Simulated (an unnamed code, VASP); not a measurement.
# GaN: VASP beside the unnamed code

```
CELL_PARAMETERS angstrom
3.18317 0.00000 0.00000
-1.59159 2.75671 0.00000
0.00000 0.00000 5.18378
ATOMIC_POSITIONS crystal
Ga 0.33333 0.66667 0.95390
Ga 0.66667 0.33333 0.45390
N 0.33333 0.66667 0.42310
N 0.66667 0.33333 0.92310
```

Change from the starting cell: polar distortion scaled by 0.25.

Alike in both runs: task single point; functional r2SCAN; k mesh 15 × 15 × 8; no spin polarisation.

|  | VASP | unnamed code |
| --- | --- | --- |
| version | VASP 6.6.1 | unnamed code |
| potentials or method | VASP PAW PBE potentials, release 64 (Ga_d, N) | scalar-relativistic, plane waves, PAW |
| plane-wave cutoff (eV) | 520 | 600 |
| occupations | gaussian, width 0.01 eV | fixed |
| valence electrons in the cell | 36 | 36 |

|  | VASP | unnamed code | unnamed code less VASP |
| --- | --- | --- | --- |
| gap on the k mesh at the Fermi level (eV) | 2.33 | 2.33 | 0.000 |
| least direct gap on the mesh (eV) | 2.33 | 2.33 | 0.000 |
| pressure (GPa) | 10.4 | 9.2 | -1.22 |
| traceless stress, the component that is largest in VASP (GPa) | -12.48 | -11.24 | +1.242 |
| rms of the force components (eV/Å) | 0.492 | 0.484 | -0.0087 |

VASP's potentials were made for PBE, not for r2SCAN. Atom by atom the forces differ by 0.009 eV/Å (rms over components).

Time and hardware:

|  | VASP | unnamed code |
| --- | --- | --- |
| wall time | not given | 31 s |
| run on | 1 core | 4 threads |
| processor | Intel Xeon Platinum 8488C (Sapphire Rapids) | AMD EPYC 7R43 (Zen 3) |
| launch command | `mpirun -np 1 vasp_std > vasp.out` | `dft run input.yaml --threads 4 --pin off --max-ram 10240MiB --backend cpu --events-out ev --progress --plain --runs-dir out` |

Each run was timed once on a host shared with other jobs, which can slow it. A time includes anything else that the run computed. The unnamed code was a development build.
